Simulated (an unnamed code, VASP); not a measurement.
# Ga2Ge2O3: VASP beside the unnamed code

```xyz
14
Lattice="-4.3155 4.3155 4.3155 4.3155 -4.3155 4.3155 4.3155 4.3155 -4.3155" Properties=species:S:1:pos:R:3 pbc="T T T"
Ga    2.1706    6.4861   -2.1706
Ga   -2.1706    2.1706    6.4861
Ga    6.4861   -2.1706    2.1706
Ga    2.1449    2.1449    2.1449
Ge    0.4712    0.4712    0.4712
Ge    3.8443    0.4712   -0.4712
Ge   -0.4712    3.8443    0.4712
Ge    0.4712   -0.4712    3.8443
O     0.0000    2.1578    1.3405
O     4.3155    2.1578   -1.3405
O    -1.3405    4.3155    2.1578
O     1.3405    0.0000    2.1578
O     2.1578   -1.3405    4.3155
O     2.1578    1.3405    0.0000
```

Alike in both runs: functional PBE; k mesh 6 × 6 × 6; occupations gaussian, width 0.02 eV; no spin polarisation.

The unnamed code relaxed the structure, and its values are those at the end. VASP's run is a single point on that final structure, the one shown.

|  | VASP | unnamed code |
| --- | --- | --- |
| version | VASP 6.6.1 | unnamed code |
| potentials or method | VASP PAW PBE potentials, release 64 (Ga_d, Ge_d, O) | scalar-relativistic, plane waves, PAW |
| plane-wave cutoff (eV) | 520 | 420 |
| valence electrons in the cell | 144 | 144 |

|  | VASP | unnamed code | unnamed code less VASP |
| --- | --- | --- | --- |
| gap on the k mesh at the Fermi level (eV) | 1.78 | 1.79 | +0.008 |
| least direct gap on the mesh (eV) | 2.19 | 2.19 | +0.007 |
| pressure (GPa) | 0.1 | 0.0 | -0.12 |
| rms of the force components (eV/Å) | 0.028 | 0.001 | -0.0272 |

How long it took:

- unnamed code: 167 s of wall time on 1 thread of an AMD EPYC 9R45 (Zen 5), started by `dft run input.yaml --threads 1 --pin off --max-ram 2560MiB --backend cpu --events-out ev --progress --plain --runs-dir out`.

Each time is that of a single run on a shared host, so it is rough. The unnamed code's time covers its whole relaxation, of 8 steps. The unnamed code was a development build. These times show the scale of the cost.
